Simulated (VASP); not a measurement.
Set up this calculation in VASP 6.6.1, as the native input.

```yaml
Task: single point
Functional: PBEsol
Potentials_or_basis: VASP PAW PBE potentials, release 64 (Ga_d, As, Al)
Cutoff: 400 eV
k_mesh: 4 × 3 × 4
Occupations: fermi-dirac, width 0.05 eV
Spin: no spin polarisation
Dipole_correction: no
Further_INCAR_settings: ALGO = Normal; EDIFF = 1e-06; NBANDS = 21
```

The structure of AlGaAs2 (an interface model) lies in POSCAR:

```
AlGaAs2
1.0
    2.8300000000     -2.8300000000      0.0000000000
    0.0000000000      0.0000000000      5.6600000000
   -2.8361680000     -2.8361680000      0.0000000000
Ga As Al
1 2 1
Direct
    0.9934840000      0.0034750000      0.9995250000
    0.9992090000      0.2490390000      0.4950560000
    0.5033660000      0.7541470000      0.9964680000
    0.4962740000      0.5002750000      0.4982540000
```

The input as run:

INCAR

```
SYSTEM = AlGaAs2
PREC     = Accurate       ! precision mode
ENCUT    = 400            ! plane-wave cutoff, eV
EDIFF    = 1E-6           ! SCF threshold, eV
ISMEAR   = -1             ! smearing method
SIGMA    = 0.05           ! smearing width, eV
LREAL    = .False.        ! projectors in reciprocal space
LASPH    = .True.         ! aspherical terms in the spheres
NELM     = 120            ! most SCF steps
ALGO     = Normal         ! electronic algorithm
ISIF     = 2              ! what is computed and relaxed
LWAVE    = .False.        ! write WAVECAR
LCHARG   = .False.        ! write CHGCAR
GGA      = PS             ! functional
NBANDS   = 21             ! bands
GGA_COMPAT= .False.
```

KPOINTS

```
regular mesh
0
Gamma
  4 3 4
  0 0 0
```

Potentials or basis: VASP PAW PBE potentials, release 64 (Ga_d, As, Al).

The run is started by

```sh
$ cat potpaw_PBE.64/Ga_d/POTCAR potpaw_PBE.64/As/POTCAR potpaw_PBE.64/Al/POTCAR > POTCAR
$ mpirun -np 1 vasp_std > vasp.out
```

It gave:

* Pressure: 0.3 GPa
* Largest force: 0.430 eV/Å
* Band gap on the k mesh: 0.94 eV, direct

Caveat: the PAW data sets were made with another functional, which shifts forces and pressure a little.

Wall time 31 s on 1 thread of Intel(R) Xeon(R) Platinum 8259CL CPU @ 2.50GHz (Skylake/Cascade Lake), with other jobs on the host, peak memory 0.19 GiB.
